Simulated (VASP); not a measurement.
Runs of VASP 6.6.1 on AgCl. The structure is that of space group I4/mmm (No. 139), or close to it. The cells are those of the table. 

```csv
cell,gap on the mesh (eV),pressure (GPa)
"a = 3.687, b = 3.687, c = 3.765 Å, angles 59.3, 59.3, 61.4°, 2 atoms",(c),13.0
"a = 3.768, b = 3.768, c = 3.922 Å, angles 58.6, 58.6, 62.7°, 2 atoms",(a),6.0
"a = 3.934, b = 3.934, c = 3.608 Å, angles 62.7, 62.7, 54.6°, 2 atoms",0.96,(b)
"a = 3.768, b = 3.768, c = 3.608 Å, angles 61.4, 61.4, 57.2°, 2 atoms",1.18,14.0
"a = 3.844, b = 3.844, c = 3.922 Å, angles 59.3, 59.3, 61.3°, 2 atoms",1.30,2.4
```

Alike in all rows: task single point; level r2SCAN; potentials or basis VASP PAW PBE potentials, release 64 (Ag, Cl); no spin polarisation; k mesh 8 × 8 × 8; cutoff (eV) 550; smearing gaussian 0.05 eV.

Problem. Fill in the values left out.

Solution. (a) 1.22; (b) 8.9; (c) 1.34.

Caveats: the PAW data sets were made with another functional, which shifts forces and pressure a little; the cell stands under pressure (at least some runs); the stress differs along the axes, from 4 to 10 GPa (at least some runs); the stress differs along the axes, from 1 to 13 GPa (at least some runs); the stress differs along the axes, from 8 to 17 GPa (at least some runs).

A k mesh can miss the band edges, and the runs leave out spin-orbit coupling on Ag.

Timing: 5 timed runs behind this (r2SCAN single point; inputs of 2 atoms) took 81 s to 1.9 min of wall time each (median 96 s), on one MPI rank of Intel Xeon 6975P-C (Granite Rapids). Launch command: `mpirun -np 1 vasp_std > vasp.out`. The hosts were shared with other jobs, which can slow a run.
